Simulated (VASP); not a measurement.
Wanted: the native input for a VASP 6.6.1 run.

| Property | Result |
| --- | --- |
| Task | single point |
| Functional | PBE |
| Potentials or basis | VASP PAW PBE potentials, release 64 (Cu, N) |
| Cutoff | 600 eV |
| k mesh | 4 × 4 × 4 |
| Occupations | fermi-dirac, width 0.02 eV |
| Spin | no spin polarisation |
| Dipole correction | no |
| Further INCAR settings | ALGO = Normal; EDIFF = 1e-06; NBANDS = 27 |

The structure of Cu3N lies in POSCAR:

```
Cu3N
1.0
    3.8070000000      0.0000000000      0.0000000000
    0.0000000000      3.8070000000      0.0000000000
    0.0000000000      0.0000000000      3.8070000000
Cu N
3 1
Direct
    0.5000000000      0.0000000000      0.0000000000
    0.0000000000      0.5000000000      0.0000000000
    0.0000000000      0.0000000000      0.5000000000
    0.0000000000      0.0000000000      0.0000000000
```

These files were run (other wordings do the same):

INCAR

```
SYSTEM = Cu3N
ALGO     = Normal         ! electronic algorithm
EDIFF    = 1E-6           ! SCF threshold, eV
ENCUT    = 600            ! plane-wave cutoff, eV
GGA      = PE             ! functional
GGA_COMPAT= .FALSE.      
ISIF     = 2              ! what is computed and relaxed
ISMEAR   = -1             ! smearing method
LASPH    = .TRUE.         ! aspherical terms in the spheres
LCHARG   = .FALSE.        ! write CHGCAR
LREAL    = .FALSE.        ! projectors in reciprocal space
LWAVE    = .FALSE.        ! write WAVECAR
NBANDS   = 27             ! bands
NELM     = 120            ! most SCF steps
PREC     = Accurate       ! precision mode
SIGMA    = 0.02           ! smearing width, eV
```

KPOINTS

```
k-points
0
G
  4 4 4
  0 0 0
```

Potentials or basis: VASP PAW PBE potentials, release 64 (Cu, N).

Launch:

```sh
$ cat potpaw_PBE.64/Cu/POTCAR potpaw_PBE.64/N/POTCAR > POTCAR
$ mpirun -np 1 vasp_std > vasp.out
```

Results of the run:

```json
{
 "Pressure": "3.4 GPa",
 "Band gap on the k mesh": "0.16 eV (least direct gap 0.70 eV)"
}
```

Caveat: the cell stands under pressure; semilocal functionals underestimate gaps, and a narrow one can read as zero.

Wall time 21 s on 1 thread of AMD EPYC 7R13 Processor (Zen 3) (shared host), peak memory 0.14 GiB.
